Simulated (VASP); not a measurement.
# As in VASP: single point with r2SCAN+rVV10

Aim: the single point of As with r2SCAN+rVV10.

All numbers are computed with VASP 6.6.1; they aren't measurements. Logs are shortened: lines on timing, memory, paths and dates and some standing lists are left out, and cuts for length are marked.

## 1. The cell of the first run

The cell holds a sheet with vacuum, 2 atoms: a = 3.560 Å, b = 3.560 Å, c = 26.600 Å, α = 90.00°, β = 90.00°, γ = 120.00°.

## 2. Single point, r2SCAN+rVV10

File POSCAR:

```
As
1.0
    3.5595565557      0.0000000000      0.0000000000
   -1.7797782778      3.0826664034      0.0000000000
    0.0000000000      0.0000000000     26.6000000028
As
2
Direct
    0.3333333333      0.6666666667      0.2636903856
    0.6666666667      0.3333333333      0.3152569828
```

File INCAR.step1:

```
SYSTEM = As
PREC = Accurate ; ENCUT = 440
ISMEAR = 0 ; SIGMA = 0.03
LREAL = .FALSE. ; LASPH = .TRUE.
NELM = 120 ; LDIPOL = .TRUE.
IDIPOL = 3 ; DIPOL = 0.5 0.5 0.289
NBANDS = 12 ; GGA = PE
ALGO = Normal ; EDIFF = 1E-5
LWAVE = .TRUE. ; LCHARG = .FALSE.
GGA_COMPAT = .FALSE. ; NELMDL = -8
```

File INCAR.step2:

```
SYSTEM = As
PREC = Accurate ; ENCUT = 440
EDIFF = 1E-6 ; ISMEAR = 0
SIGMA = 0.03 ; LREAL = .FALSE.
LASPH = .TRUE. ; NELM = 120
ALGO = Normal ; ISIF = 2
LWAVE = .FALSE. ; LCHARG = .FALSE.
LDIPOL = .TRUE. ; IDIPOL = 3
DIPOL = 0.5 0.5 0.289 ; METAGGA = R2SCAN
LMIXTAU = .TRUE. ; LUSE_VDW = .TRUE.
IVDW_NL = 2 ; BPARAM = 11.95
CPARAM = 0.0093 ; NBANDS = 12
ISTART = 1 ; GGA_COMPAT = .FALSE.
```

File KPOINTS:

```
regular mesh
0
G
  12 12 1
  0 0 0
```

Potentials or basis: VASP PAW PBE potentials, release 64 (As).

Launch:

```bash
cat potpaw_PBE.64/As/POTCAR > POTCAR
cp INCAR.step1 INCAR
mpirun -np 1 vasp_std > vasp.out
cp INCAR.step2 INCAR
mpirun -np 1 vasp_std > vasp.out
```

OUTCAR:

```text
SYSTEM = As
   PREC = Accurate
   ENCUT = 440
   EDIFF = 1E-6
   ISMEAR = 0
   LREAL = .FALSE.
   LASPH = .TRUE.
   NELM = 120
   ISIF = 2
   METAGGA = R2SCAN
   IVDW_NL = 2
   BPARAM = 11.95
   ISTART = 1

 ion  position               nearest neighbor table
   1  0.333  0.667  0.264-   2 2.47   2 2.47   2 2.47
   2  0.667  0.333  0.315-   1 2.47   1 2.47   1 2.47

  LATTYP: Found a hexagonal cell.
 ALAT       =     3.5595565557
 C/A-ratio  =     7.4728409527

  Lattice vectors:

 A1 = (   3.5595565557,   0.0000000000,   0.0000000000)
 A2 = (  -1.7797782778,   3.0826664034,   0.0000000000)
 A3 = (   0.0000000000,   0.0000000000,  26.6000000028)

Analysis of symmetry for initial positions (statically):
=====================================================================
 Subroutine PRICEL returns:
 Original cell was already a primitive cell.

 Routine SETGRP: Setting up the symmetry group for a
 hexagonal supercell.

 Subroutine GETGRP returns: Found 12 space group operations
 (whereof  6 operations were pure point group operations)
 out of a pool of 24 trial point group operations.

The static configuration has the point symmetry C_3v.
 The point group associated with its full space group is D_3d.

Analysis of symmetry for dynamics (positions and initial velocities):
=====================================================================
 Subroutine PRICEL returns:
 Original cell was already a primitive cell.

 Routine SETGRP: Setting up the symmetry group for a
 hexagonal supercell.

 Subroutine GETGRP returns: Found 12 space group operations
 (whereof  6 operations were pure point group operations)
 out of a pool of 24 trial point group operations.

The dynamic configuration has the point symmetry C_3v.
 The point group associated with its full space group is D_3d.

 Subroutine INISYM returns: Found 12 space group operations
 (whereof  6 operations are pure point group operations),
 and found     1 'primitive' translations

----------------------------------------------------------------------------------------

                                     Primitive cell

  volume of cell :     291.8798

  direct lattice vectors                    reciprocal lattice vectors
     3.559556556  0.000000000  0.000000000     0.280933870  0.162197246  0.000000000
    -1.779778278  3.082666403  0.000000000     0.000000000  0.324394491  0.000000000
     0.000000000  0.000000000 26.600000003     0.000000000  0.000000000  0.037593985

  length of vectors
     3.559556556  3.559556556 26.600000003     0.324394491  0.324394491  0.037593985

  position of ions in fractional coordinates (direct lattice)
     0.333333333  0.666666667  0.263690386
     0.666666667  0.333333333  0.315256983

  ion indices of the primitive-cell ions
   primitive index   ion index
                 1           1
                 2           2

----------------------------------------------------------------------------------------

 KPOINTS: regular mesh

Automatic generation of k-mesh.
 Grid dimensions read from file:
 generate k-points for:   12   12    1

 Generating k-lattice:

  Cartesian coordinates                     Fractional coordinates (reciprocal lattice)
     0.023411156  0.013516437  0.000000000     0.083333333  0.000000000  0.000000000
     0.000000000  0.027032874  0.000000000     0.000000000  0.083333333  0.000000000
     0.000000000  0.000000000  0.037593985     0.000000000  0.000000000  1.000000000

  Length of vectors
     0.027032874  0.027032874  0.037593985

  Shift w.r.t. Gamma in fractional coordinates (k-lattice)
     0.000000000  0.000000000  0.000000000

 Subroutine IBZKPT returns following result:
 ===========================================

 Found     19 irreducible k-points:

 Following reciprocal coordinates:
            Coordinates               Weight
  0.000000  0.000000  0.000000      1.000000
  0.083333 -0.000000  0.000000      6.000000
  0.166667 -0.000000  0.000000      6.000000
  0.250000 -0.000000  0.000000      6.000000
  0.333333 -0.000000  0.000000      6.000000
  0.416667 -0.000000  0.000000      6.000000
[... 11 lines left out ...]
  0.333333  0.250000  0.000000     12.000000
  0.333333  0.333333  0.000000      2.000000
   k-points           NKPTS =     19   k-points in BZ     NKDIM =     19   number of bands    NBANDS=     12
   number of dos      NEDOS =    301   number of ions     NIONS =      2
   total plane-waves  NPLWV = 110592
   dimension x,y,z NGX =    24 NGY =   24 NGZ =  192
   dimension x,y,z NGXF=    48 NGYF=   48 NGZF=  384
   ions per type =               2
   NGX,Y,Z   is equivalent  to a cutoff of  11.21, 11.21, 12.00 a.u.
   NGXF,Y,Z  is equivalent  to a cutoff of  22.42, 22.42, 24.00 a.u.
 SYSTEM =  As
   PREC   = accura    normal or accurate (medium, high low for compatibility)
   ISTART =      1    job   : 0-new  1-cont  2-samecut
   ICHARG =      0    charge: 1-file 2-atom 10-const
   ISPIN  =      1    spin polarized calculation?
   LNONCOLLINEAR =      F non collinear calculations
   LSORBIT =      F    spin-orbit coupling
   LASPH  =      T    aspherical Exc in radial PAW
   ENCUT  =  440.0 eV  32.34 Ry    5.69 a.u.   6.09  6.09 45.50*2*pi/ulx,y,z
   NELM   =    120;   NELMIN=  2; NELMDL=  0     # of ELM steps
   EDIFF  = 0.1E-05   stopping-criterion for ELM
   LREAL  =      F    real-space projection
   EDIFFG = 0.1E-04   stopping-criterion for IOM
   NSW    =      0    number of steps for IOM
   IBRION =     -1    ionic relax: 0-MD 1-quasi-New 2-CG
   NFREE  =      0    steps in history (QN), initial steepest desc. (CG)
   ISIF   =      2    stress and relaxation
   ISYM   =      2    0-nonsym 1-usesym 2-fastsym
   POTIM  = 0.5000    time-step for ionic-motion
   TEBEG  =    0.0;   TEEND  =   0.0 temperature during run
   PSTRESS=    0.0 pullay stress
   NELECT =      10.0000    total number of electrons
   NUPDOWN=      -1.0000    fix difference up-down
   EMIN   =  10.00;   EMAX   =-10.00  energy-range for DOS
   EFERMI =   0.00;   METHOD = LEGACY
   ISMEAR =     0;   SIGMA  =   0.03  broadening in eV -4-tet -1-fermi 0-gaus
   EFERMI_NEDOS =   21; number of points for ismear=-14 and -15
   IALGO  =     38    algorithm
   IMIX   =      4    mixing-type and parameters
     AMIX     =   0.40;   BMIX     =  1.00
     AMIX_MAG =   1.60;   BMIX_MAG =  1.00
  volume/ion in A,a.u.               =     145.94       984.85
  Fermi-wavevector in a.u.,A,eV,Ry     =   0.531708  1.004783  3.846554  0.282714
  Thomas-Fermi vector in A             =   1.554858
   LORBIT       =      0    0 simple, 1 ext, 2 COOP (PROOUT), +10 PAW based schemes
   METAGGA = R2SCAN    functional components
   LHFCALC =     F    Hartree Fock is set to
   AEXX    =    0.0000 exact exchange contribution
   IVDW_NL    =     2    kernel type
   BPARAM     =11.9500
   IVDW    =     0    specifies the selected vdW correction
   LEPSILON=     F    determine dielectric tensor
   LRPA    =     F    only Hartree local field effects (RPA)
 non-spin polarized calculation
 Gauss-broadening in eV      SIGMA  =   0.03
  energy-cutoff  :      440.00
  volume of cell :      291.88
 maximum number of plane-waves:      6180
   NGX = 13   NGY = 13   NGZ = 91

 number of electron      10.0000000 magnetization

 dipolmoment           0.000000      0.000000      0.000002 electrons x Angstroem

 Free energy of the ion-electron system (eV)
  ---------------------------------------------------
  ext. energy  EPLUGINS =         0.00000000
  ---------------------------------------------------
  free energy    TOTEN  =       -28.99568562 eV

  energy without entropy =      -28.99568562  energy(sigma->0) =      -28.99568562

 E-fermi :  -4.0474     XC(G=0):  -1.9283

 val. band max:       -4.2449371466   @ k =   0.0000   0.0000   0.0000
 cond. band min:      -2.3069756890   @ k =   0.3333  -0.0000   0.0000
 fundamental gap:      1.9379614575
 Fermi energy:        -4.0474292406

 k-point     1 :       0.0000    0.0000    0.0000
  band No.  band energies     occupation
      1     -18.5454      2.00000
      2     -11.5727      2.00000
      3      -4.7733      2.00000
      4      -4.2449      2.00000
      5      -4.2449      2.00000
      6      -1.6861      0.00000
      7      -0.3956      0.00000
      8      -0.3956      0.00000
      9       1.2271      0.00000
     10       1.4294      0.00000
     11       1.7794      0.00000
     12       2.0360      0.00000

 k-point     2 :       0.0833   -0.0000    0.0000
  band No.  band energies     occupation
      1     -18.4446      2.00000
      2     -11.5507      2.00000
      3      -5.1611      2.00000
      4      -4.7252      2.00000
      5      -4.4711      2.00000
      6      -1.1372      0.00000
      7      -0.4067      0.00000
      8      -0.1575      0.00000
      9       1.3605      0.00000
     10       1.5394      0.00000
     11       1.8877      0.00000
     12       2.1506      0.00000

 k-point     3 :       0.1667   -0.0000    0.0000
  band No.  band energies     occupation
      1     -18.1450      2.00000
      2     -11.5386      2.00000
      3      -6.5962      2.00000
      4      -4.9720      2.00000
      5      -4.6208      2.00000
      6      -1.5954      0.00000
      7       0.3139      0.00000
      8       0.4846      0.00000
      9       1.7046      0.00000
     10       1.8808      0.00000
     11       2.2113      0.00000
     12       2.4824      0.00000

 k-point     4 :       0.2500   -0.0000    0.0000
  band No.  band energies     occupation
      1     -17.6567      2.00000
      2     -11.7307      2.00000
      3      -7.6963      2.00000
      4      -5.5011      2.00000
      5      -4.6174      2.00000
      6      -2.1630      0.00000
      7       0.6534      0.00000
      8       0.6598      0.00000
      9       2.1073      0.00000
     10       2.4260      0.00000
     11       2.7510      0.00000
     12       2.9920      0.00000

 k-point     5 :       0.3333   -0.0000    0.0000
  band No.  band energies     occupation
      1     -17.0072      2.00000
      2     -12.3578      2.00000
      3      -8.1037      2.00000
      4      -5.9303      2.00000
      5      -4.9540      2.00000
      6      -2.3070      0.00000
      7       0.0720      0.00000
      8       0.7798      0.00000
      9       2.8331      0.00000
     10       2.9877      0.00000
     11       3.3766      0.00000
     12       3.7464      0.00000
[... 153 lines left out ...]
      1     -15.5510      2.00000
      2     -13.8779      2.00000
      3      -8.2333      2.00000
      4      -6.8498      2.00000
      5      -5.8364      2.00000
      6      -1.2329      0.00000
      7      -0.1110      0.00000
      8       0.4437      0.00000
      9       3.1770      0.00000
     10       5.3102      0.00000
     11       5.3949      0.00000
     12       5.5970      0.00000

 k-point    17 :       0.2500    0.2500    0.0000
  band No.  band energies     occupation
      1     -16.0377      2.00000
      2     -13.2480      2.00000
      3      -8.2443      2.00000
      4      -7.3443      2.00000
      5      -5.2945      2.00000
      6      -1.2732      0.00000
      7      -0.2832      0.00000
      8       1.2753      0.00000
      9       3.9129      0.00000
     10       4.0768      0.00000
     11       4.4752      0.00000
     12       4.7843      0.00000

 k-point    18 :       0.3333    0.2500    0.0000
  band No.  band energies     occupation
      1     -15.3317      2.00000
      2     -13.9759      2.00000
      3      -8.6825      2.00000
      4      -6.8155      2.00000
      5      -5.8188      2.00000
      6      -1.6833      0.00000
      7       0.3628      0.00000
      8       1.0126      0.00000
      9       4.1850      0.00000
     10       4.8648      0.00000
     11       5.1549      0.00000
     12       5.5537      0.00000

 k-point    19 :       0.3333    0.3333    0.0000
  band No.  band energies     occupation
      1     -14.6363      2.00000
      2     -14.6363      2.00000
      3      -8.9405      2.00000
      4      -6.2924      2.00000
      5      -6.2924      2.00000
      6      -1.9453      0.00000
      7       0.8925      0.00000
      8       0.8925      0.00000
      9       4.5588      0.00000
     10       5.5052      0.00000
     11       5.5055      0.00000
     12       6.2463      0.00000

------------------------ aborting loop because EDIFF is reached ----------------------------------------

 vacuum level on the upper side and lower side of the slab       (xc-potential included)         0.059         0.057

  FORCE on cell =-STRESS in cart. coord.  units (eV):
  Direction    XX          YY          ZZ          XY          YZ          ZX
  --------------------------------------------------------------------------------------
  -------------------------------------------------------------------------------------
  Total        0.0937497      0.0937497      0.1242379      0.0000000      0.0000000      0.0000000
  in kB        0.5146077      0.5146077      0.6819628      0.0000000      0.0000000      0.0000000
  external PRESSURE =       0.5703927 kB  Pullay stress =       0.0000000 kB

 VOLUME and BASIS-vectors are now :
 -----------------------------------------------------------------------------
  energy-cutoff  :      440.00
  volume of cell :      291.88
      direct lattice vectors                 reciprocal lattice vectors
     3.559556556  0.000000000  0.000000000     0.280933870  0.162197246  0.000000000
    -1.779778278  3.082666403  0.000000000     0.000000000  0.324394491  0.000000000
     0.000000000  0.000000000 26.600000003     0.000000000  0.000000000  0.037593985

 POSITION                                       TOTAL-FORCE (eV/Angst)
 -----------------------------------------------------------------------------------
     -0.00000      2.05511      7.01416        -0.000000     -0.000000     -0.100319
      1.77978      1.02756      8.38584         0.000000      0.000000      0.100319
 -----------------------------------------------------------------------------------
    total drift:                               -0.000000     -0.000001      0.000047

  FREE ENERGIE OF THE ION-ELECTRON SYSTEM (eV)
  ---------------------------------------------------
  free  energy   TOTEN  =       -28.9956856222 eV

  energy  without entropy=      -28.9956856222  energy(sigma->0) =      -28.99568562

 vacuum level on the upper side and lower side of the slab         1.518         1.518
```

Wall time 6.2 min (1 thread of Intel Xeon 8481C, shared host); peak memory 0.75 GiB.

What came out:

```yaml
Free_energy: -28.9957 eV
Largest_force: 0.100 eV/Å
Band_gap_on_the_k_mesh: 1.94 eV (least direct gap 2.45 eV)
```

Forces in eV/Å, atoms in the order of the input:
```
As   0.000  0.000 -0.100
As   0.000  0.000  0.100
```

Levels at points of the mesh, in eV from the valence-band top:
```csv
k point,band 1,band 2,band 3,band 4,band 5,band 6,band 7,band 8,band 9,band 10
"(0.00, 0.00, 0.00)",-14.30,-7.33,-0.53,0.00,0.00,2.56,3.85,3.85,5.47,5.67
"(0.50, 0.00, 0.00)",-11.62,-9.50,-3.54,-2.05,-1.59,2.30,3.54,5.01,6.88,9.19
```

Caveat: the PAW data sets were made with another functional, which shifts forces and pressure a little.
